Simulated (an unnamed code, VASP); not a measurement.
One calculation of SnO, two programs

```
Sn O
1.0
     3.86817    0.00000    0.00000
     0.00000    3.86817    0.00000
     0.00000    0.00000    5.06728
Sn O
2 2
Direct
  0.00000 0.50000 0.22874
  0.50000 0.00000 0.77126
  0.00000 0.00000 0.98816
  0.50000 0.50000 0.01184
```

Change from the starting cell: mode 9 (326.6 1/cm) frozen in, largest displacement -0.060 Å.

Alike in both runs: task single point; functional PBE; k mesh 10 × 10 × 8; occupations gaussian, width 0.05 eV; no spin polarisation.

```csv
,VASP,unnamed code
version,VASP 6.6.1,unnamed code
potentials or method,"VASP PAW PBE potentials, release 64 (Sn_d, O)","scalar-relativistic, plane waves, PAW"
plane-wave cutoff (eV),520,420
valence electrons in the cell,40,40
```

|  | VASP | unnamed code | unnamed code less VASP |
| --- | --- | --- | --- |
| gap on the k mesh at the Fermi level (eV) | 0.50 | 0.49 | -0.006 |
| least direct gap on the mesh (eV) | 1.92 | 1.95 | +0.029 |
| pressure (GPa) | 0.3 | 0.1 | -0.18 |
| traceless stress, the component that is largest in VASP (GPa) | -1.58 | -1.50 | +0.080 |
| rms of the force components (eV/Å) | 0.164 | 0.155 | -0.0094 |

Atom by atom the forces differ by 0.031 eV/Å (rms over components). The functional is the same, so the differences come from potentials, cutoffs and numerics.

Time and hardware:

|  | VASP | unnamed code |
| --- | --- | --- |
| wall time | not given | 17 s |
| run on | 1 core | 2 threads |
| processor | Intel Xeon Platinum 8559C (Emerald Rapids) | Intel Xeon at 2.5 GHz (Skylake/Cascade Lake) |
| launch command | `mpirun -np 1 vasp_std > vasp.out` | `dft run input.yaml --threads 2 --pin off --max-ram 5120MiB --backend cpu --events-out ev --progress --plain --runs-dir out` |

Each run was timed once on a host shared with other jobs, which can slow it. A time includes anything else that the run computed. The unnamed code was a development build.
